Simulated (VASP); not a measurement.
# Al3BSb2 (P-6m2) in VASP: a series of runs, part 2 of 2

VASP 6.6.1. Earlier steps stand in the parts before.

### Step 3. Single point, PBE

This run uses another cell than the first one, of 20.05 Å³/atom.

The input, INCAR:

```
SYSTEM = Al3BSb2
ALGO = Normal
EDIFF = 1E-6
ENCUT = 500
GGA = PE
GGA_COMPAT = .False.
ISIF = 2
ISMEAR = 0
LASPH = .True.
LCHARG = .False.
LREAL = .False.
LWAVE = .False.
NBANDS = 20
NELM = 120
PREC = Accurate
SIGMA = 0.2
```

The input, KPOINTS:

```
k-points
0
Gamma
  5 5 2
  0 0 0
```

The input, POSCAR:

```
Al3BSb2
1.0
    4.1609333090      0.0000000000      0.0000000000
   -2.0804666545      3.6034739491      0.0000000000
    0.0000000000      0.0000000000      8.0239478605
Al B Sb
3 1 2
Direct
    0.0000000000      0.0000000000      0.5000000000
    0.6666666667      0.3333333333      0.0000000000
    0.6666666667      0.3333333333      0.5000000000
    0.0000000000      0.0000000000      0.0000000000
    0.3333333333      0.6666666667      0.2502198606
    0.3333333333      0.6666666667      0.7497801394
```

Potentials or basis: VASP PAW PBE potentials, release 64 (Al, B, Sb).

On the command line:

```bash
$ cat potpaw_PBE.64/Al/POTCAR potpaw_PBE.64/B/POTCAR potpaw_PBE.64/Sb/POTCAR > POTCAR
$ mpirun -np 1 vasp_std > vasp.out
```

OUTCAR:

```text
SYSTEM = Al3BSb2
   EDIFF = 1E-6
   ENCUT = 500
   GGA = PE
   ISIF = 2
   ISMEAR = 0
   LASPH = .True.
   LREAL = .False.
   NELM = 120
   PREC = Accurate

 ion  position               nearest neighbor table
   1  0.000  0.000  0.500-   3 2.40   3 2.40   3 2.40   6 3.13   5 3.13   5 3.13   6 3.13   5 3.13
                             6 3.13
   2  0.667  0.333  0.000-   4 2.40   4 2.40   4 2.40   6 3.13   5 3.13   6 3.13   5 3.13   6 3.13
                             5 3.13
   3  0.667  0.333  0.500-   1 2.40   1 2.40   1 2.40   6 3.13   5 3.13   6 3.13   5 3.13   6 3.13
                             5 3.13
   4  0.000  0.000  0.000-   2 2.40   2 2.40   2 2.40
   5  0.333  0.667  0.250-   1 3.13   3 3.13   3 3.13   1 3.13   1 3.13   3 3.13   2 3.13   2 3.13
                             2 3.13
   6  0.333  0.667  0.750-   1 3.13   3 3.13   3 3.13   1 3.13   1 3.13   3 3.13   2 3.13   2 3.13
                             2 3.13

  LATTYP: Found a hexagonal cell.
 ALAT       =     4.1609333090
 C/A-ratio  =     1.9284009775

  Lattice vectors:

 A1 = (   4.1609333090,   0.0000000000,   0.0000000000)
 A2 = (  -2.0804666545,   3.6034739491,   0.0000000000)
 A3 = (   0.0000000000,   0.0000000000,   8.0239478605)

[... 172 lines left out ...]
 fundamental gap:      0.0301963504
 Fermi energy:         6.8935076597

 k-point     1 :       0.0000    0.0000    0.0000
  band No.  band energies     occupation
      1      -4.7512      2.00000
      2      -3.0197      2.00000
      3      -1.8163      2.00000
      4       3.0848      2.00000
      5       4.4595      2.00000
      6       6.0220      2.00000
[... 219 lines left out ...]
     19      12.6521      0.00000
     20      13.0664      0.00000

------------------------ aborting loop because EDIFF is reached ----------------------------------------

  FORCE on cell =-STRESS in cart. coord.  units (eV):
  Direction    XX          YY          ZZ          XY          YZ          ZX
  --------------------------------------------------------------------------------------
  -------------------------------------------------------------------------------------
  Total        0.3235626      0.3235626     -0.0153486      0.0000000      0.0000000      0.0000000
  in kB        4.3089228      4.3089228     -0.2043987      0.0000000      0.0000000      0.0000000
  external PRESSURE =       2.8044823 kB  Pullay stress =       0.0000000 kB

 VOLUME and BASIS-vectors are now :
 -----------------------------------------------------------------------------
  energy-cutoff  :      500.00
  volume of cell :      120.31
      direct lattice vectors                 reciprocal lattice vectors
     4.160933309  0.000000000  0.000000000     0.240330696  0.138754992  0.000000000
    -2.080466654  3.603473949  0.000000000     0.000000000  0.277509985  0.000000000
     0.000000000  0.000000000  8.023947860     0.000000000  0.000000000  0.124626931

 POSITION                                       TOTAL-FORCE (eV/Angst)
 -----------------------------------------------------------------------------------
      0.00000      0.00000      4.01197         0.000000      0.000000      0.000000
      2.08047      1.20116      0.00000         0.000000     -0.000000      0.000000
      2.08047      1.20116      4.01197        -0.000000     -0.000000      0.000000
      0.00000      0.00000      0.00000         0.000000     -0.000000      0.000000
     -0.00000      2.40232      2.00775        -0.000000      0.000000     -0.034823
     -0.00000      2.40232      6.01620        -0.000000      0.000000      0.034823
 -----------------------------------------------------------------------------------
    total drift:                                0.000000     -0.000000      0.000000

  FREE ENERGIE OF THE ION-ELECTRON SYSTEM (eV)
  ---------------------------------------------------
  free  energy   TOTEN  =       -22.6426328101 eV

  energy  without entropy=      -22.5786091986  energy(sigma->0) =      -22.61062100
```

OSZICAR:

```text
N       E                     dE             d eps       ncg     rms          rms(c)
DAV:   1     0.502466488142E+02    0.50247E+02   -0.74861E+03   400   0.858E+02
DAV:   2    -0.196723333803E+02   -0.69919E+02   -0.67424E+02   496   0.126E+02
DAV:   3    -0.234542333938E+02   -0.37819E+01   -0.37018E+01   536   0.299E+01
DAV:   4    -0.235008406337E+02   -0.46607E-01   -0.46506E-01   512   0.363E+00
DAV:   5    -0.235014657683E+02   -0.62513E-03   -0.62510E-03   480   0.478E-01    0.518E+00
DAV:   6    -0.226555306949E+02    0.84594E+00   -0.22538E+00   480   0.589E+00    0.271E+00
DAV:   7    -0.226517616971E+02    0.37690E-02   -0.29301E-01   488   0.240E+00    0.110E+00
DAV:   8    -0.226439311931E+02    0.78305E-02   -0.21161E-02   480   0.740E-01    0.394E-01
DAV:   9    -0.226427099600E+02    0.12212E-02   -0.24592E-03   504   0.277E-01    0.135E-01
DAV:  10    -0.226426397156E+02    0.70244E-04   -0.40108E-04   520   0.105E-01    0.791E-02
DAV:  11    -0.226426355710E+02    0.41446E-05   -0.98335E-05   512   0.458E-02    0.142E-02
DAV:  12    -0.226426331582E+02    0.24128E-05   -0.14560E-05   468   0.178E-02    0.713E-03
DAV:  13    -0.226426328101E+02    0.34808E-06   -0.79118E-07   288   0.511E-03
   1 F= -.22642633E+02 E0= -.22610621E+02  d E =-.640236E-01
```

It took 39 s on 1 thread of Intel Xeon 8259CL, shared host; peak memory 0.23 GiB.

What came out:

| Quantity | Value |
| --- | --- |
| Free energy | -22.6426 eV |
| Pressure | 0.3 GPa |
| Largest force | 0.035 eV/Å |
| Band gap on the k mesh | zero (bands 11 and 12 overlap by 1.54 eV) |

Forces on the atoms (eV/Å):
```
Al   0.000  0.000  0.000
Al   0.000  0.000  0.000
Al   0.000  0.000  0.000
B    0.000  0.000  0.000
Sb   0.000  0.000 -0.035
Sb   0.000  0.000  0.035
```

Stress tensor (GPa, compression positive):
```
 0.43  0.00  0.00
 0.00  0.43  0.00
 0.00  0.00 -0.02
```

Caveat: the k points lie up to 0.39 Å⁻¹ apart, too coarse for converged energies and pressures of a metal; spin-orbit coupling is left out, which moves the levels of the heavy elements.

### Step 4. Relaxation of cell and atoms, PBE

This run uses another cell than the first one, of 20.24 Å³/atom.

The input, INCAR:

```
ALGO = Normal
EDIFF = 1E-7
EDIFFG = -0.08
ENCUT = 500
GGA = PE
GGA_COMPAT = F
IBRION = 2
ISIF = 3
ISMEAR = 0
LASPH = T
LCHARG = F
LREAL = F
LWAVE = F
NELM = 120
NELMIN = 4
NSW = 36
PREC = Accurate
SIGMA = 0.2
```

The input, KPOINTS:

```
k-points
0
Gamma
  5 5 2
```

The input, POSCAR:

```
Al3BSb2
1.0
    4.0234187800      0.0000000000      0.0000000000
   -2.0117093900      3.4843828700      0.0000000000
    0.0000000000      0.0000000000      8.6634591300
Al B Sb
3 1 2
Direct
    0.0000000000      0.0000000000      0.5000000000
    0.6666666700      0.3333333300      0.0000000000
    0.6666666700      0.3333333300      0.5000000000
    0.0000000000      0.0000000000      0.0000000000
    0.3333333300      0.6666666700      0.2422890100
    0.3333333300      0.6666666700      0.7577109900
```

On the command line:

```bash
$ cat potpaw_PBE.64/Al/POTCAR potpaw_PBE.64/B/POTCAR potpaw_PBE.64/Sb/POTCAR > POTCAR
$ mpirun -np 1 vasp_std > vasp.out
```

It took 65 s on 1 thread of AMD EPYC 9R45 (Zen 5), shared host; peak memory 0.21 GiB.

The run converged. Its results:

```yaml
Free_energy: -22.6418 eV
Relaxed_volume: 20.10 Å³/atom
Relaxed_cell: a = 4.182 Å, b = 4.182 Å, c = 7.962 Å, α = 90.00°, β = 90.00°, γ = 120.00°
Space_group_after_relaxing_to_0.1_Å: P-6m2 (No. 187)
Energy_gained_by_relaxing: 48.1 meV/atom
Ionic_steps: 8
Pressure_after_relaxing: -0.1 GPa
Largest_force_after_relaxing: 0.067 eV/Å
Band_gap_on_the_k_mesh: zero (bands 11 and 12 overlap by 1.62 eV)
```

Forces on the atoms (eV/Å):
```
Al   0.000  0.000  0.000
Al   0.000  0.000  0.000
Al   0.000  0.000  0.000
B    0.000  0.000  0.000
Sb   0.000  0.000  0.067
Sb   0.000  0.000 -0.067
```

Stress tensor (GPa, compression positive):
```
-0.24  0.00  0.00
 0.00 -0.24  0.00
 0.00  0.00  0.20
```

Step by step:
| step | energy change (eV) | largest force (eV/Å) | pressure (GPa) | volume (Å³) |
| --- | --- | --- | --- | --- |
| 1 | 0.0000 | 0.1449 | 1.67 | 121.45 |
| 2 | -0.2179 | 0.1460 | -1.49 | 125.04 |
| 3 | -0.2289 | 0.1504 | -2.18 | 125.94 |
| 4 | -0.2823 | 0.1479 | -0.28 | 121.35 |
| 5 | -0.2846 | 0.1408 | 0.25 | 120.26 |
| 6 | -0.2846 | 0.1400 | 0.30 | 120.15 |
| 7 | -0.2875 | 0.1051 | 0.11 | 120.36 |
| 8 | -0.2884 | 0.0670 | -0.09 | 120.61 |

Final structure:
```
Al B Sb
1.0
     4.18221    0.00000    0.00000
    -2.09111    3.62190    0.00000
     0.00000    0.00000    7.96223
Al B Sb
3 1 2
Direct
  0.00000 0.00000 0.50000
  0.66667 0.33333 0.00000
  0.66667 0.33333 0.50000
  0.00000 0.00000 0.00000
  0.33333 0.66667 0.24703
  0.33333 0.66667 0.75297
```

Levels at points of the mesh, in eV from the Fermi level:
| k point | band 8 | band 9 | band 10 | band 11 | band 12 | band 13 | band 14 | band 15 |
| --- | --- | --- | --- | --- | --- | --- | --- | --- |
| (0.00, 0.00, 0.00) | -0.26 | -0.26 | 0.39 | 0.39 | 0.75 | 0.75 | 1.11 | 1.71 |
| (0.00, 0.00, 0.50) | -0.34 | -0.34 | -0.03 | 0.22 | 0.22 | 0.24 | 0.24 | 1.90 |

Caveat: the k points lie up to 0.39 Å⁻¹ apart in the final cell, too coarse for converged energies and pressures of a metal; spin-orbit coupling is left out, which moves the levels of the heavy elements; the relaxation stopped at a loose force limit of 0.08 eV/Å, so its end isn't a converged minimum.

### Step 5. Overview

```csv
task,cell,k mesh,gap on the mesh (eV),pressure (GPa),largest force (eV/Å)
single point,"a = 6.021, b = 6.021, c = 4.442 Å, angles 90.0, 90.0, 120.0°, 6 atoms, atomic positions A",4 × 4 × 3,none,0.3,0.01
single point,"a = 4.161, b = 4.161, c = 8.024 Å, angles 90.0, 90.0, 120.0°, 6 atoms, atomic positions B",5 × 5 × 2,none,0.3,0.03
relaxation of cell and atoms,"relaxed from a = 4.023, b = 4.023, c = 8.663 Å, angles 90.0, 90.0, 120.0°, 6 atoms, atomic positions C",5 × 5 × 2,none,-0.1,0.07
```

Alike in all rows: level PBE; potentials or basis VASP PAW PBE potentials, release 64 (Al, B, Sb); no spin polarisation; cutoff (eV) 500; smearing gaussian 0.2 eV.

Caveats: all runs use coarse meshes; spin-orbit coupling is left out, which moves the levels of the heavy elements; semilocal functionals underestimate gaps, so a narrow gap can read as zero (at least some runs); the relaxation stopped at a loose force limit of 0.08 eV/Å, so its end isn't a converged minimum (at least some runs).

Total energies depend on the potentials used, so only differences within one code and one set of settings carry meaning.
